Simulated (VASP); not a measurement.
# K4Au4F15 (a cell with a defect) in VASP: further runs

Runs on K4Au4F15 (a cell with a defect). Level: LDA. Tasks: single point.

Program: VASP 6.6.1. These are calculated values, not measurements. Logs are shortened: lines on timing, memory, paths and dates and some standing lists are left out, and cuts for length are marked.

### Step 1. The cell of the first run

The cell holds a defect, 23 atoms: a = 7.008 Å, b = 7.008 Å, c = 14.017 Å, α = 130.05°, β = 130.05°, γ = 73.33°.

### Step 2. Single point, LDA

File INCAR:

```
SYSTEM = K4Au4F15
PREC = Accurate ; ENCUT = 520
EDIFF = 1E-6 ; ISMEAR = 1
SIGMA = 0.15 ; LREAL = Auto
LASPH = .True. ; NELM = 100
ALGO = Normal ; ISIF = 2
LWAVE = .False. ; LCHARG = .True.
LELF = .True. ; LVHAR = .True.
NBANDS = 110
```

File KPOINTS:

```
Automatic mesh
0
Gamma
  3 3 2
  0 0 0
```

File POSCAR:

```
K4Au4F15
1.0
   -2.9590812200      2.9590812200      5.6217603200
    2.9590812200     -2.9590812200      5.6217603200
    5.9181624400      5.9181624400    -11.2435206400
F K Au
15 4 4
Direct
    0.8001942271      0.2933870838      0.4460848324
    0.2652631020      0.4437619199      0.2388836931
    0.4682410363      0.9812587222      0.0983541777
    0.9332807460      0.7651802570      0.2402113856
    0.7076653886      0.5237463071      0.2440714520
    0.0399734346      0.2002666015      0.2422555167
    0.4730521768     -0.0335565942      0.3732027504
    0.7790939382      0.2785375526      0.9100765744
    0.2951114256      0.4949751522      0.7426425085
    0.4546579783      0.9507939039      0.5836334394
    0.9489589085      0.8007617259      0.7513356629
    0.8416792333      0.6071604931      0.8302830566
    0.2179510363      0.7067723604      0.5818863600
    0.1773584174      0.3018615900      0.8166810305
    0.5441187155      0.0324146129      0.9092256346
    0.2504781430      0.2441604725      0.0005149402
    0.7390083415      0.7540831221      0.0060789984
    0.2229431672      0.2251021144      0.4826581779
    0.7355991525      0.7171288924      0.4872706738
    0.4831727134     -0.0117033617      0.2448958633
   -0.0135165866      0.4830231806      0.2412051907
    0.4993306686     -0.0081942651      0.7464654012
    0.0627096887      0.5490314193      0.7825570094
```

Potentials or basis: VASP PAW LDA potentials, release 64 (F, K_sv, Au).

Run with:

```
> cat potpaw_LDA.64/F/POTCAR potpaw_LDA.64/K_sv/POTCAR potpaw_LDA.64/Au/POTCAR > POTCAR
> mpirun -np 1 vasp_std > vasp.out
```

OUTCAR:

```text
SYSTEM = K4Au4F15
   PREC = Accurate
   ENCUT = 520
   EDIFF = 1E-6
   ISMEAR = 1
   LREAL = Auto
   LASPH = .True.
   NELM = 100
   ISIF = 2

 ion  position               nearest neighbor table
   1  0.800  0.293  0.446-  20 2.09  19 2.59  18 2.61
   2  0.265  0.444  0.239-  21 1.91  16 2.60  19 2.63
   3  0.468  0.981  0.098-  20 1.96  16 2.56  17 2.57
   4  0.933  0.765  0.240-  21 1.91  17 2.57  18 2.62
   5  0.708  0.524  0.244-  21 1.92  16 2.58  19 2.62
   6  0.040  0.200  0.242-  21 1.92  17 2.58  18 2.62
   7  0.473  0.966  0.373-  20 1.95  18 2.60  19 2.64
   8  0.779  0.279  0.910-  22 1.92  16 2.67  17 2.68
   9  0.295  0.495  0.743-  23 1.91  18 2.53  17 2.54
  10  0.455  0.951  0.584-  22 1.92  18 2.66  19 2.67
  11  0.949  0.801  0.751-  23 1.92  16 2.57  19 2.62
  12  0.842  0.607  0.830-  23 1.91  17 2.50
  13  0.218  0.707  0.582-  22 1.92  18 2.70  19 2.72
  14  0.177  0.302  0.817-  23 1.91  16 2.57
  15  0.544  0.032  0.909-  22 1.92  17 2.65  16 2.70
  16  0.250  0.244  0.001-   3 2.56  14 2.57  11 2.57   5 2.58   2 2.60   8 2.67  15 2.70
  17  0.739  0.754  0.006-  12 2.50   9 2.54   3 2.57   4 2.57   6 2.58  15 2.65   8 2.68  23 3.65

  18  0.223  0.225  0.483-   9 2.53   7 2.60   1 2.61   4 2.62   6 2.62  10 2.66  13 2.70
  19  0.736  0.717  0.487-   1 2.59   5 2.62  11 2.62   2 2.63   7 2.64  10 2.67  13 2.72
  20  0.483  0.988  0.245-   7 1.95   3 1.96   1 2.09
  21  0.986  0.483  0.241-   4 1.91   2 1.91   5 1.92   6 1.92
  22  0.499  0.992  0.746-  13 1.92  10 1.92  15 1.92   8 1.92
  23  0.063  0.549  0.783-  12 1.91  14 1.91   9 1.91  11 1.92  17 3.65

  LATTYP: Found a base centered orthorhombic cell.
 ALAT       =     8.3695455870
 B/A-ratio  =     1.3433848377
 C/A-ratio  =     1.0000000000

  Lattice vectors:

 A1 = (  -2.9590812200,   2.9590812200,  -5.6217603200)
 A2 = (  -2.9590812200,   2.9590812200,   5.6217603200)
 A3 = (   5.9181624400,   5.9181624400,  -0.0000000000)

Analysis of symmetry for initial positions (statically):
=====================================================================
 Subroutine PRICEL returns:
 Original cell was already a primitive cell.

 Routine SETGRP: Setting up the symmetry group for a
 base centered orthorhombic supercell.

 Subroutine GETGRP returns: Found  1 space group operations
 (whereof  1 operations were pure point group operations)
 out of a pool of  8 trial point group operations.

The static configuration has the point symmetry C_1 .

Analysis of symmetry for dynamics (positions and initial velocities):
=====================================================================
 Subroutine PRICEL returns:
 Original cell was already a primitive cell.

 Routine SETGRP: Setting up the symmetry group for a
[... 166 lines left out ...]
   NELECT =     185.0000    total number of electrons
   NUPDOWN=      -1.0000    fix difference up-down
   EMIN   =  10.00;   EMAX   =-10.00  energy-range for DOS
   EFERMI =   0.00;   METHOD = LEGACY
   ISMEAR =     1;   SIGMA  =   0.15  broadening in eV -4-tet -1-fermi 0-gaus
   EFERMI_NEDOS =   21; number of points for ismear=-14 and -15
   IALGO  =     38    algorithm
   IMIX   =      4    mixing-type and parameters
     AMIX     =   0.40;   BMIX     =  1.00
     AMIX_MAG =   1.60;   BMIX_MAG =  1.00
  volume/ion in A,a.u.               =      17.12       115.54
  Fermi-wavevector in a.u.,A,eV,Ry     =   1.272643  2.404947 22.036283  1.619621
  Thomas-Fermi vector in A             =   2.405510
   LORBIT       =      0    0 simple, 1 ext, 2 COOP (PROOUT), +10 PAW based schemes
   GGA     = CA    functional components
   LHFCALC =     F    Hartree Fock is set to
   AEXX    =    0.0000 exact exchange contribution
   IVDW    =     0    specifies the selected vdW correction
   LEPSILON=     F    determine dielectric tensor
   LRPA    =     F    only Hartree local field effects (RPA)
 non-spin polarized calculation
 Methfessel and Paxton  Order N= 1 SIGMA  =   0.15
  energy-cutoff  :      520.00
  volume of cell :      393.80
 maximum number of plane-waves:     10625
 NGX is ok and might be reduce to    54

 number of electron     185.0000012 magnetization

 Free energy of the ion-electron system (eV)
  ---------------------------------------------------
  ext. energy  EPLUGINS =         0.00000000
  ---------------------------------------------------
  free energy    TOTEN  =       -95.87430257 eV

  energy without entropy =      -95.83297326  energy(sigma->0) =      -95.86052613

 E-fermi :  -0.3637     XC(G=0):  -9.3965

 val. band max:       -0.3644033161   @ k =  -0.3333   0.3333   0.0000
 cond. band min:      -0.3621513123   @ k =   0.3333   0.3333   0.5000
 fundamental gap:      0.0022520037
 Fermi energy:        -0.3637028111

 k-point     1 :       0.0000    0.0000    0.0000
  band No.  band energies     occupation
      1     -27.5183      2.00000
      2     -27.4414      2.00000
      3     -27.4132      2.00000
      4     -27.3421      2.00000
      5     -23.1318      2.00000
      6     -23.0949      2.00000
[... 1059 lines left out ...]
    103       6.8346      0.00000
    104       6.9492      0.00000
 [bands above 104 left out]

------------------------ aborting loop because EDIFF is reached ----------------------------------------

  FORCE on cell =-STRESS in cart. coord.  units (eV):
  Direction    XX          YY          ZZ          XY          YZ          ZX
  --------------------------------------------------------------------------------------
  -------------------------------------------------------------------------------------
  Total       -1.4767449     -1.7752205      0.0672455     -0.1144547     -0.0955788     -0.2427806
  in kB       -6.0081391     -7.2224877      0.2735886     -0.4656591     -0.3888625     -0.9877534
  external PRESSURE =      -4.3190127 kB  Pullay stress =       0.0000000 kB

 VOLUME and BASIS-vectors are now :
 -----------------------------------------------------------------------------
  energy-cutoff  :      520.00
  volume of cell :      393.80
      direct lattice vectors                 reciprocal lattice vectors
    -2.959081220  2.959081220  5.621760320     0.000000000  0.168971367  0.088940113
     2.959081220 -2.959081220  5.621760320     0.168971367  0.000000000  0.088940113
     5.918162440  5.918162440-11.243520640     0.084485684  0.084485684  0.000000000

 POSITION                                       TOTAL-FORCE (eV/Angst)
 -----------------------------------------------------------------------------------
      1.14032      4.13969      1.13229         0.030548      0.035257      0.041910
      1.94194      0.88556      1.30008        -0.076527      0.097557      0.127849
      2.10014     -0.93598      7.04289        -0.079240     -0.071035      0.083043
      0.92419      1.91903      6.84752         0.099940     -0.073999      0.121930
      0.90022      1.98869      4.17848         0.084067     -0.078899     -0.103103
      1.90803      0.95939     -1.37323        -0.086592      0.100352     -0.098874
[... 15 lines left out ...]
      5.87498      2.96043     -0.01009         0.000079      0.020226      0.006350
      6.07037      3.19223     -5.35963        -0.022251     -0.070732      0.013818
 -----------------------------------------------------------------------------------
    total drift:                                0.011877     -0.000997      0.001324

  FREE ENERGIE OF THE ION-ELECTRON SYSTEM (eV)
  ---------------------------------------------------
  free  energy   TOTEN  =       -95.8743025694 eV

  energy  without entropy=      -95.8329732614  energy(sigma->0) =      -95.86052613
```

Run time: 16 min. Hardware: 1 thread of Intel Xeon 6975P-C (Granite Rapids), shared host; peak memory 0.61 GiB.

What came out:

```yaml
Free_energy: -95.8743 eV
Pressure: -0.4 GPa
Largest_force: 0.240 eV/Å
Band_gap_on_the_k_mesh: zero (an odd number of electrons rules out a gap without spin polarisation)
```

Forces in eV/Å, atoms in the order of the input:
```
F    0.031  0.035  0.042
F   -0.077  0.098  0.128
F   -0.079 -0.071  0.083
F    0.100 -0.074  0.122
F    0.084 -0.079 -0.103
F   -0.087  0.100 -0.099
F    0.082  0.095 -0.116
F    0.100  0.094  0.112
F   -0.091  0.080  0.106
F   -0.080 -0.084  0.116
F    0.070 -0.108  0.101
F    0.048 -0.164 -0.168
F   -0.082 -0.085 -0.113
F   -0.121  0.058 -0.162
F    0.099  0.093 -0.117
K   -0.003  0.003 -0.006
K   -0.002  0.007  0.008
K    0.025  0.029  0.022
K    0.025  0.021  0.027
Au  -0.023 -0.003  0.000
Au   0.003  0.005 -0.003
Au   0.000  0.020  0.006
Au  -0.022 -0.071  0.014
```

Levels at points of the mesh, in eV from the Fermi level:
```tsv
k point	band 90	band 91	band 92	band 93	band 94	band 95
(0.00, 0.00, 0.00)	-1.15	-1.00	-0.89	0.03	1.16	1.34
(0.00, 0.00, 0.50)	-1.17	-1.00	-0.96	0.01	1.19	1.31
```

Caveat: the k points lie up to 0.38 Å⁻¹ apart, too coarse for converged energies and pressures of a metal; spin-orbit coupling is left out, which moves the levels of the heavy elements; an odd number of electrons without spin polarisation forces a metal; a magnetic or distorted state may lie lower.

### Step 3. Single point, LDA

File INCAR:

```
SYSTEM = K4Au4F15
ALGO = Normal
EDIFF = 1E-6
ENCUT = 520
ISIF = 2
ISMEAR = 1
LASPH = .True.
LCHARG = .False.
LREAL = Auto
LWAVE = .False.
NBANDS = 110
NELM = 100
PREC = Accurate
SIGMA = 0.15
```

File KPOINTS:

```
k-points
0
Gamma
  3 3 2
  0 0 0
```

File POSCAR:

```
K4Au4F15
1.0
   -2.9590812200      2.9590812200      5.6217603200
    2.9590812200     -2.9590812200      5.6217603200
    5.9181624400      5.9181624400    -11.2435206400
F K Au
15 4 4
Direct
    0.7838880743      0.2706507255      0.4434425426
    0.2486341908      0.4298377334      0.2294120876
    0.4867859603      1.0150381047      0.1117047744
    0.9152230433      0.7512861777      0.2304042030
    0.7036405885      0.5219117138      0.2461009671
    0.0297347435      0.1943018722      0.2392659063
    0.4200811900     -0.0778615464      0.3386517387
    0.7738373221      0.2707889468      0.9025264268
    0.2742069956      0.4983218309      0.7243927559
    0.4504759198      0.9461970207      0.5791346613
    0.9450638535      0.8045283395      0.7612716017
    1.0198257655      0.7009876094      0.9438809861
    0.2145053254      0.6988950374      0.5775668604
    0.3030411811      0.3787893553      0.8794018503
    0.5425717634      0.0181420893      0.9027484551
    0.2470412358      0.2619269374      0.0026516677
    0.7333836788      0.7460839047      0.0030816998
    0.1917632946      0.1991938105      0.4640804520
    0.7184529238      0.6855320633      0.4767828745
    0.4558530146     -0.0202315858      0.2307064083
   -0.0260073645      0.4739096334      0.2357267166
    0.4960428710     -0.0168036470      0.7410927876
    0.1241988554      0.5902717332      0.8201908192
```

Potentials or basis: VASP PAW LDA potentials, release 64 (F, K_sv, Au).

Run with:

```
> cat potpaw_LDA.64/F/POTCAR potpaw_LDA.64/K_sv/POTCAR potpaw_LDA.64/Au/POTCAR > POTCAR
> mpirun -np 1 vasp_std > vasp.out
```

It took 13 min on 1 thread of Intel Xeon 6975P-C (Granite Rapids), shared host; peak memory 0.61 GiB.

It converged, with:

```
Free energy            : -95.7435 eV
Pressure               : -0.1 GPa
Largest force          : 0.208 eV/Å
Band gap on the k mesh : zero (an odd number of electrons rules out a gap without spin polarisation)
```

Forces on the atoms (eV/Å):
```
F    0.017  0.028 -0.001
F   -0.090  0.085  0.123
F   -0.049 -0.049  0.085
F    0.090 -0.096  0.111
F    0.094 -0.079 -0.113
F   -0.092  0.093 -0.105
F    0.037  0.058 -0.136
F    0.086  0.083  0.120
F   -0.139  0.019  0.142
F   -0.084 -0.089  0.123
F    0.077 -0.148  0.068
F    0.145  0.040 -0.137
F   -0.089 -0.088 -0.120
F   -0.099  0.158 -0.092
F    0.079  0.086 -0.114
K   -0.002  0.005 -0.002
K    0.008 -0.011 -0.003
K    0.007 -0.004  0.014
K   -0.004  0.002  0.011
Au  -0.016 -0.046  0.023
Au  -0.003  0.004 -0.020
Au   0.015  0.006 -0.008
Au   0.011 -0.056  0.032
```

Stress tensor (GPa, compression positive):
```
-0.06 -0.10 -0.15
-0.10 -0.53  0.02
-0.15  0.02  0.16
```

Levels at points of the mesh, in eV from the Fermi level:
```tsv
k point	band 89	band 90	band 91	band 92	band 93	band 94	band 95	band 96
(0.00, 0.00, 0.00)	-1.81	-1.49	-1.33	-1.25	0.01	0.62	0.79	0.80
(0.00, 0.00, 0.50)	-1.79	-1.50	-1.33	-1.29	0.04	0.62	0.78	0.79
```

Caveat: the k points lie up to 0.38 Å⁻¹ apart, too coarse for converged energies and pressures of a metal; spin-orbit coupling is left out, which moves the levels of the heavy elements; an odd number of electrons without spin polarisation forces a metal; a magnetic or distorted state may lie lower.
